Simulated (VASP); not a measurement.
# Be3Te2Se in VASP: further runs

The runs below take Be3Te2Se through relaxation of cell and atoms, single point, with PBE.

Everything below comes from runs of VASP 6.6.1. Logs are shortened: lines on timing, memory, paths and dates and some standing lists are left out, and cuts for length are marked.

### Step 1. The cell of the first run

It takes space group Cmmm (No. 65, orthorhombic). The conventional cell has a = 5.620 Å, b = 9.399 Å, c = 4.394 Å, α = 90.00°, β = 90.00°, γ = 90.00°. Within 3.5 Å of Be (site symmetry m2m) lie 5 Be at 2.67 to 3.27 Å and 4 Te at 2.74 Å and 3 Se at 3.19 Å. Within 3.6 Å of Be (site symmetry mmm) lie 4 Be at 2.67 Å and 4 Te at 2.74 Å and 4 Se at 3.57 Å. Te (site symmetry 2/m) has 6 Be at 2.74 Å and 2 Te at 2.81 Å and 4 Se at 3.51 Å within 3.6 Å. Se (site symmetry mmm) has 10 Be at 3.19 to 3.57 Å and 8 Te at 3.51 Å within 4.2 Å.

The cell was generated, and may not be a known phase.

### Step 2. Relaxation of cell and atoms, PBE

Contents of INCAR:

```
SYSTEM = Be3Te2Se
PREC = Accurate
ENCUT = 600
EDIFF = 1E-7
ISMEAR = 0
SIGMA = 0.15
LREAL = .FALSE.
LASPH = .TRUE.
NELM = 120
ALGO = Normal
ISIF = 3
LWAVE = .FALSE.
LCHARG = .FALSE.
GGA = PE
IBRION = 2
NSW = 36
EDIFFG = -0.08
GGA_COMPAT = .FALSE.
NELMIN = 4
```

Contents of KPOINTS:

```
Automatic mesh
0
G
  3 3 3
  0 0 0
```

Contents of POSCAR:

```
Be3Te2Se
1.0
    2.8100344200     -4.6994250900      0.0000000000
    2.8100344200      4.6994250900      0.0000000000
    0.0000000000      0.0000000000      4.3938566900
Be Te Se
3 2 1
Direct
    0.1610669000      0.8389331000      0.0000000000
    0.8389331000      0.1610669000      0.0000000000
    0.0000000000      0.0000000000      0.5000000000
    0.0000000000      0.5000000000      0.5000000000
    0.5000000000      0.0000000000      0.5000000000
    0.5000000000      0.5000000000      0.0000000000
```

Potentials or basis: VASP PAW PBE potentials, release 64 (Be, Te, Se).

The run is started by

```sh
cat potpaw_PBE.64/Be/POTCAR potpaw_PBE.64/Te/POTCAR potpaw_PBE.64/Se/POTCAR > POTCAR
mpirun -np 1 vasp_std > vasp.out
```

OUTCAR:

```text
SYSTEM = Be3Te2Se
   PREC = Accurate
   ENCUT = 600
   EDIFF = 1E-7
   ISMEAR = 0
   LREAL = .FALSE.
   LASPH = .TRUE.
   NELM = 120
   ISIF = 3
   GGA = PE
   IBRION = 2
   NSW = 36
   EDIFFG = -0.08
   NELMIN = 4

 ion  position               nearest neighbor table
   1  0.161  0.839  0.000-   4 2.74   5 2.74   4 2.74   5 2.74
   2  0.839  0.161  0.000-   4 2.74   5 2.74   4 2.74   5 2.74
   3  0.000  0.000  0.500-   4 2.74   5 2.74   4 2.74   5 2.74
   4  0.000  0.500  0.500-   3 2.74   3 2.74   1 2.74   1 2.74   2 2.74   2 2.74   5 2.81   5 2.81

   5  0.500  0.000  0.500-   3 2.74   3 2.74   1 2.74   1 2.74   2 2.74   2 2.74   4 2.81   4 2.81

   6  0.500  0.500  0.000-

  LATTYP: Found a base centered orthorhombic cell.
 ALAT       =     5.6200688400
 B/A-ratio  =     1.6723727854
 C/A-ratio  =     0.7818154573

  Lattice vectors:

 A1 = (   2.8100344200,  -4.6994250900,   0.0000000000)
 A2 = (   2.8100344200,   4.6994250900,   0.0000000000)
 A3 = (   0.0000000000,   0.0000000000,   4.3938566900)

Analysis of symmetry for initial positions (statically):
=====================================================================
 Subroutine PRICEL returns:
 Original cell was already a primitive cell.

 Routine SETGRP: Setting up the symmetry group for a
 base centered orthorhombic supercell.

 Subroutine GETGRP returns: Found  8 space group operations
 (whereof  8 operations were pure point group operations)
 out of a pool of  8 trial point group operations.

The static configuration has the point symmetry D_2h.

Analysis of symmetry for dynamics (positions and initial velocities):
=====================================================================
 Subroutine PRICEL returns:
 Original cell was already a primitive cell.

 Routine SETGRP: Setting up the symmetry group for a
 base centered orthorhombic supercell.

 Subroutine GETGRP returns: Found  8 space group operations
 (whereof  8 operations were pure point group operations)
 out of a pool of  8 trial point group operations.

The dynamic configuration has the point symmetry D_2h.

 Subroutine INISYM returns: Found  8 space group operations
 (whereof  8 operations are pure point group operations),
 and found     1 'primitive' translations

----------------------------------------------------------------------------------------

                                     Primitive cell

  volume of cell :     116.0466

  direct lattice vectors                    reciprocal lattice vectors
     2.810034420 -4.699425090  0.000000000     0.177933764 -0.106395993  0.000000000
     2.810034420  4.699425090  0.000000000     0.177933764  0.106395993  0.000000000
     0.000000000  0.000000000  4.393856690     0.000000000  0.000000000  0.227590491

  length of vectors
     5.475480766  5.475480766  4.393856690     0.207317466  0.207317466  0.227590491

  position of ions in fractional coordinates (direct lattice)
     0.161066900  0.838933100  0.000000000
     0.838933100  0.161066900  0.000000000
     0.000000000  0.000000000  0.500000000
     0.000000000  0.500000000  0.500000000
     0.500000000  0.000000000  0.500000000
     0.500000000  0.500000000  0.000000000

  ion indices of the primitive-cell ions
   primitive index   ion index
                 1           1
                 2           2
                 3           3
                 4           4
                 5           5
                 6           6

----------------------------------------------------------------------------------------

 KPOINTS: Automatic mesh

Automatic generation of k-mesh.
 Grid dimensions read from file:
 generate k-points for:    3    3    3

 Generating k-lattice:

  Cartesian coordinates                     Fractional coordinates (reciprocal lattice)
     0.059311255 -0.035465331  0.000000000     0.333333333 -0.000000000  0.000000000
     0.059311255  0.035465331  0.000000000    -0.000000000  0.333333333  0.000000000
     0.000000000  0.000000000  0.075863497     0.000000000  0.000000000  0.333333333

  Length of vectors
     0.069105822  0.069105822  0.075863497

  Shift w.r.t. Gamma in fractional coordinates (k-lattice)
     0.000000000  0.000000000  0.000000000

 Subroutine IBZKPT returns following result:
 ===========================================

 Found      8 irreducible k-points:

 Following reciprocal coordinates:
            Coordinates               Weight
  0.000000  0.000000  0.000000      1.000000
  0.333333  0.000000  0.000000      4.000000
  0.333333  0.333333  0.000000      2.000000
 -0.333333  0.333333  0.000000      2.000000
  0.000000  0.000000  0.333333      2.000000
  0.333333  0.000000  0.333333      8.000000
  0.333333  0.333333  0.333333      4.000000
 -0.333333  0.333333  0.333333      4.000000
   k-points           NKPTS =      8   k-points in BZ     NKDIM =      8   number of bands    NBANDS=     16
   number of dos      NEDOS =    301   number of ions     NIONS =      6
   total plane-waves  NPLWV =  82944
   dimension x,y,z NGX =    48 NGY =   48 NGZ =   36
   dimension x,y,z NGXF=    96 NGYF=   96 NGZF=   72
   ions per type =               3   2   1
   NGX,Y,Z   is equivalent  to a cutoff of  14.57, 14.57, 13.62 a.u.
   NGXF,Y,Z  is equivalent  to a cutoff of  29.15, 29.15, 27.24 a.u.
 SYSTEM =  Be3Te2Se
   PREC   = accura    normal or accurate (medium, high low for compatibility)
   ISTART =      0    job   : 0-new  1-cont  2-samecut
   ICHARG =      2    charge: 1-file 2-atom 10-const
   ISPIN  =      1    spin polarized calculation?
   LNONCOLLINEAR =      F non collinear calculations
   LSORBIT =      F    spin-orbit coupling
   LASPH  =      T    aspherical Exc in radial PAW
   ENCUT  =  600.0 eV  44.10 Ry    6.64 a.u.  10.94 10.94  8.78*2*pi/ulx,y,z
   NELM   =    120;   NELMIN=  4; NELMDL= -5     # of ELM steps
   EDIFF  = 0.1E-06   stopping-criterion for ELM
   LREAL  =      F    real-space projection
   EDIFFG = -.8E-01   stopping-criterion for IOM
   NSW    =     36    number of steps for IOM
   IBRION =      2    ionic relax: 0-MD 1-quasi-New 2-CG
   NFREE  =      1    steps in history (QN), initial steepest desc. (CG)
   ISIF   =      3    stress and relaxation
   ISYM   =      2    0-nonsym 1-usesym 2-fastsym
   POTIM  = 0.5000    time-step for ionic-motion
   TEBEG  =    0.0;   TEEND  =   0.0 temperature during run
   PSTRESS=    0.0 pullay stress
   NELECT =      24.0000    total number of electrons
   NUPDOWN=      -1.0000    fix difference up-down
   EMIN   =  10.00;   EMAX   =-10.00  energy-range for DOS
   EFERMI =   0.00;   METHOD = LEGACY
   ISMEAR =     0;   SIGMA  =   0.15  broadening in eV -4-tet -1-fermi 0-gaus
   EFERMI_NEDOS =   21; number of points for ismear=-14 and -15
   IALGO  =     38    algorithm
   IMIX   =      4    mixing-type and parameters
     AMIX     =   0.40;   BMIX     =  1.00
     AMIX_MAG =   1.60;   BMIX_MAG =  1.00
  volume/ion in A,a.u.               =      19.34       130.52
  Fermi-wavevector in a.u.,A,eV,Ry     =   0.968132  1.829504 12.752458  0.937279
  Thomas-Fermi vector in A             =   2.098076
   LORBIT       =      0    0 simple, 1 ext, 2 COOP (PROOUT), +10 PAW based schemes
   GGA     = PE    functional components
   LHFCALC =     F    Hartree Fock is set to
   AEXX    =    0.0000 exact exchange contribution
   IVDW    =     0    specifies the selected vdW correction
   LEPSILON=     F    determine dielectric tensor
   LRPA    =     F    only Hartree local field effects (RPA)
 conjugate gradient relaxation of ions
 non-spin polarized calculation
 Gauss-broadening in eV      SIGMA  =   0.15
  energy-cutoff  :      600.00
  volume of cell :      116.05
 maximum number of plane-waves:      3882
 NGX is ok and might be reduce to    48

--------------------------------------- Ionic step        1  -------------------------------------------

 number of electron      24.0000001 magnetization

 Free energy of the ion-electron system (eV)
  ---------------------------------------------------
  ext. energy  EPLUGINS =         0.00000000
  ---------------------------------------------------
  free energy    TOTEN  =       -15.78944603 eV

  energy without entropy =      -15.72502261  energy(sigma->0) =      -15.75723432

------------------------ aborting loop because EDIFF is reached ----------------------------------------

  FORCE on cell =-STRESS in cart. coord.  units (eV):
  Direction    XX          YY          ZZ          XY          YZ          ZX
  --------------------------------------------------------------------------------------
  -------------------------------------------------------------------------------------
  Total        5.1927186     -3.7115591     -1.0227300     -0.0000000      0.0000000      0.0000000
  in kB       71.6924000    -51.2430196    -14.1201508     -0.0000000      0.0000000      0.0000000
  external PRESSURE =       2.1097432 kB  Pullay stress =       0.0000000 kB
[... 101 lines left out ...]
  FREE ENERGIE OF THE ION-ELECTRON SYSTEM (eV)
  ---------------------------------------------------
  free  energy   TOTEN  =       -17.8030176039 eV

  energy  without entropy=      -17.7626045859  energy(sigma->0) =      -17.78281109

[... ionic steps 4 to 11 ...]

--------------------------------------- Ionic step       12  -------------------------------------------

 number of electron      24.0000002 magnetization

------------------------ aborting loop because EDIFF is reached ----------------------------------------
[... 35 lines left out ...]
--------------------------------------- Ionic step       13  -------------------------------------------

 number of electron      24.0000002 magnetization

 E-fermi :   6.7640     XC(G=0): -10.0214

 val. band max:        6.7021843948   @ k =   0.3333   0.0000   0.3333
 cond. band min:       6.7759533983   @ k =  -0.3333   0.3333   0.3333
 fundamental gap:      0.0737690035
 Fermi energy:         6.7640070131

 k-point     1 :       0.0000    0.0000    0.0000
  band No.  band energies     occupation
      1      -7.7082      2.00000
      2      -4.5317      2.00000
      3      -4.2546      2.00000
      4      -0.3213      2.00000
      5       0.9690      2.00000
      6       2.7299      2.00000
[... 180 lines left out ...]
--------------------------------------- Ionic step       14  -------------------------------------------

 number of electron      24.0000000 magnetization

 Free energy of the ion-electron system (eV)
  ---------------------------------------------------
  ext. energy  EPLUGINS =         0.00000000
  ---------------------------------------------------
  free energy    TOTEN  =       -18.78596508 eV

  energy without entropy =      -18.73132306  energy(sigma->0) =      -18.75864407

 E-fermi :   6.4705     XC(G=0):  -9.8983

 val. band max:        6.4318638143   @ k =   0.0000   0.0000   0.3333
 cond. band min:       6.5190749378   @ k =  -0.3333   0.3333   0.3333
 fundamental gap:      0.0872111236
 Fermi energy:         6.4704816044

 k-point     1 :       0.0000    0.0000    0.0000
  band No.  band energies     occupation
      1      -7.8636      2.00000
      2      -4.8508      2.00000
      3      -4.4006      2.00000
      4      -0.4572      2.00000
      5       0.8105      2.00000
      6       2.3410      2.00000
[... 174 lines left out ...]
  FREE ENERGIE OF THE ION-ELECTRON SYSTEM (eV)
  ---------------------------------------------------
  free  energy   TOTEN  =       -18.7859650767 eV

  energy  without entropy=      -18.7313230605  energy(sigma->0) =      -18.75864407

 reached required accuracy - stopping structural energy minimisation
```

It took 4.7 min on 1 thread of Intel Xeon 8481C, shared host; peak memory 0.3 GiB.

Results:

| Quantity | Value |
| --- | --- |
| Free energy | -18.7860 eV |
| Relaxed volume | 18.49 Å³/atom |
| Relaxed cell | a = 5.257 Å, b = 5.257 Å, c = 4.041 Å, α = 90.00°, β = 90.00°, γ = 83.41° |
| Space group after relaxing (to 0.1 Å) | Cmmm (No. 65) |
| Energy gained by relaxing | 499.4 meV/atom |
| Ionic steps | 14 |
| Pressure after relaxing | -0.4 GPa |
| Largest force after relaxing | 0.051 eV/Å |
| Band gap on the k mesh | zero (bands 12 and 13 overlap by 1.22 eV) |

Forces on the atoms (eV/Å):
```
Be   0.000  0.051  0.000
Be   0.000 -0.051  0.000
Be   0.000  0.000  0.000
Te   0.000  0.000  0.000
Te   0.000  0.000  0.000
Se   0.000  0.000  0.000
```

Step by step:
| step | energy change (eV) | largest force (eV/Å) | pressure (GPa) | volume (Å³) |
| --- | --- | --- | --- | --- |
| 1 | 0.0000 | 1.0129 | 0.21 | 116.05 |
| 2 | -0.5546 | 0.9454 | -1.08 | 116.32 |
| 3 | -2.0136 | 0.2190 | -3.50 | 115.50 |
| 4 | -0.2511 | 10.9240 | 7.58 | 107.45 |
| 5 | -2.3440 | 0.0866 | -3.25 | 114.56 |
| 6 | -2.5381 | 1.5188 | -1.63 | 112.53 |
| 7 | -2.5434 | 1.0563 | -2.21 | 113.08 |
| 8 | -2.7495 | 1.3028 | 3.31 | 104.84 |
| 9 | -2.7663 | 1.2612 | 1.86 | 106.63 |
| 10 | -2.9352 | 0.1916 | -0.34 | 109.64 |
| 11 | -2.9371 | 0.0950 | -0.64 | 110.19 |
| 12 | -2.9766 | 0.0607 | 0.50 | 108.58 |
| 13 | -2.9813 | 0.0243 | 1.14 | 107.80 |
| 14 | -2.9965 | 0.0515 | -0.40 | 110.92 |

Final structure:
```
Be Te Se
1.0
     3.92440   -3.49721    0.00000
     3.92440    3.49721    0.00000
     0.00000    0.00000    4.04112
Be Te Se
3 2 1
Direct
  0.17064 0.82936 0.00000
  0.82936 0.17064 0.00000
  0.00000 0.00000 0.50000
  0.00000 0.50000 0.50000
  0.50000 0.00000 0.50000
  0.50000 0.50000 0.00000
```

Caveat: the k points lie up to 0.52 Å⁻¹ apart in the final cell, too coarse for converged energies and pressures of a metal; spin-orbit coupling is left out, which moves the levels of the heavy elements; the relaxation stopped at a loose force limit of 0.08 eV/Å, so its end isn't a converged minimum.

### Step 3. Single point, PBE

This run uses another cell than the first one, of 19.64 Å³/atom.

Contents of INCAR:

```
PREC = Accurate ; ENCUT = 600
EDIFF = 1E-6 ; ISMEAR = 0
SIGMA = 0.15 ; LREAL = F
LASPH = T ; NELM = 120
ALGO = Normal ; ISIF = 2
LWAVE = F ; LCHARG = F
GGA = PE ; NBANDS = 21
GGA_COMPAT = F
```

Contents of KPOINTS:

```
regular mesh
0
Gamma
  3 3 3
```

Contents of POSCAR:

```
Be3Te2Se
1.0
    5.5493672312     -2.6718853635     -0.0042191328
    5.5493672312      2.6718853635     -0.0042191328
   -0.0824418163      0.0000000000      3.9732341221
Be Te Se
3 2 1
Direct
    0.8757749218      0.8757749218      0.4957883434
    0.5000000000      0.5000000000      0.0000000000
    0.1242250782      0.1242250782      0.5042116566
    0.6510114860      0.6510114860      0.5049719609
    0.3489885140      0.3489885140      0.4950280391
    0.0000000000      0.0000000000      0.0000000000
```

Potentials or basis: VASP PAW PBE potentials, release 64 (Be, Te, Se).

The run is started by

```sh
cat potpaw_PBE.64/Be/POTCAR potpaw_PBE.64/Te/POTCAR potpaw_PBE.64/Se/POTCAR > POTCAR
mpirun -np 1 vasp_std > vasp.out
```

It used 37 s of CPU time on 1 thread of Intel Xeon 8481C, on a shared host.

It converged, with:

| Quantity | Value |
| --- | --- |
| Free energy | -20.8698 eV |
| Pressure | 0.1 GPa |
| Largest force | 0.054 eV/Å |
| Band gap on the k mesh | zero (bands 12 and 13 overlap by 0.40 eV) |

Forces in eV/Å, atoms in the order of the input:
```
Be  -0.054  0.000  0.003
Be   0.000  0.000  0.000
Be   0.054  0.000 -0.003
Te   0.020  0.000 -0.028
Te  -0.020  0.000  0.028
Se   0.000  0.000  0.000
```

Stress tensor (GPa, compression positive):
```
-0.64  0.00 -0.03
 0.00  0.64  0.00
-0.03  0.00  0.21
```

Levels at points of the mesh, in eV from the Fermi level:
| k point | band 10 | band 11 | band 12 | band 13 | band 14 | band 15 |
| --- | --- | --- | --- | --- | --- | --- |
| (0.00, 0.00, 0.00) | -0.63 | -0.16 | -0.12 | 0.18 | 2.59 | 2.92 |

Caveat: the k points lie up to 0.53 Å⁻¹ apart; semilocal functionals underestimate gaps, and a narrow one can read as zero; spin-orbit coupling is left out, which moves the levels of the heavy elements.

The gap in the log of VASP goes by the Fermi energy; the results here count the filled bands.